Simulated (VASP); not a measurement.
# CrTeSe: single point with PBE

Slab: CrTeSe, a slab with vacuum.

```
Cr Se Te
1.0
     3.35154    0.00000    0.00000
    -1.67577    2.90252    0.00000
     0.00000    0.00000   30.75283
Cr Se Te
1 1 1
Direct
  0.33333 0.66667 0.29549
  0.66667 0.33333 0.34386
  0.66667 0.33333 0.23861
```

```
Program                : VASP 6.6.1
Task                   : single point
Functional             : PBE
Potentials or basis    : VASP PAW PBE potentials, release 64 (Cr_pv, Se, Te)
Cutoff                 : 520 eV
k mesh                 : 12 × 12 × 1
Occupations            : gaussian, width 0.01 eV
Spin                   : no spin polarisation
Dipole correction      : yes
Further INCAR settings : ALGO = Normal; EDIFF = 1e-06; NBANDS = 19
```

```yaml
Largest_force: 0.282 eV/Å
Band_gap_on_the_k_mesh: 0.56 eV, indirect (least direct gap 0.64 eV)
```

Forces in eV/Å, atoms in the order of the input:
```
Cr   0.000  0.000 -0.007
Se   0.000  0.000  0.282
Te   0.000  0.000 -0.275
```

Levels at points of the mesh, in eV from the valence-band top:
```csv
k point,band 10,band 11,band 12,band 13,band 14,band 15
"(0.00, 0.00, 0.00)",-0.71,-0.71,0.00,2.61,2.61,3.54
"(0.50, 0.00, 0.00)",-1.43,-0.62,-0.61,0.82,0.98,2.63
```

It took 6.2 min on 1 thread of Intel(R) Xeon(R) Platinum 8259CL CPU @ 2.50GHz (Skylake/Cascade Lake), with other jobs on the host, peak memory 0.53 GiB.

Caveat: spin-orbit coupling is left out, which moves the levels of the heavy elements. Spin polarisation is off, so any magnetic state and its effect on volume and gap are missing.
